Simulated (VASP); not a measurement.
Input of a VASP 6.6.1 run:

Contents of INCAR:

```
SYSTEM = MnO2
  PREC = Accurate
  ENCUT = 520
  EDIFF = 1E-7
  ISMEAR = -1
  SIGMA = 0.06122561905347299
  LREAL = .False.
  LASPH = .True.
  NELM = 80
  ALGO = Normal
  ISIF = 2
  LWAVE = .False.
  LCHARG = .False.
  GGA = PE
  NBANDS = 20
```

The input KPOINTS:

```
regular mesh
0
Gamma
  21 21 21
  0 0 0
```

Contents of POSCAR:

```
MnO2
1.0
    0.0000000000      2.3402932454      2.3402932454
    2.3402932454      0.0000000000      2.3402932454
    2.3402932454      2.3402932454      0.0000000000
Mn O
1 2
Direct
    0.0000000000      0.0000000000      0.0000000000
    0.2500000000      0.2500000000      0.2500000000
    0.7500000000      0.7500000000      0.7500000000
```

Potentials or basis: VASP PAW PBE potentials, release 64 (Mn_pv, O).

Run with:

```console
$ cat potpaw_PBE.64/Mn_pv/POTCAR potpaw_PBE.64/O/POTCAR > POTCAR
$ mpirun -np 1 vasp_std > vasp.out
```

Task: What does it give for the pressure?

Result: -9.1 GPa.

Caveat: an odd number of electrons without spin polarisation forces a metal; a magnetic or distorted state may lie lower; the run has no spin polarisation; semilocal functionals often make such compounds metallic where correlation or magnetic order opens a gap, which also shifts bond lengths. Spin polarisation is off, so any magnetic state and its effect on volume and gap are missing.

Cost: the PBE single point behind this (3 atoms in its input) needed 2.1 min of wall time on one MPI rank of AMD EPYC 9R45 (Zen 5). The host was shared, so the time is rough.
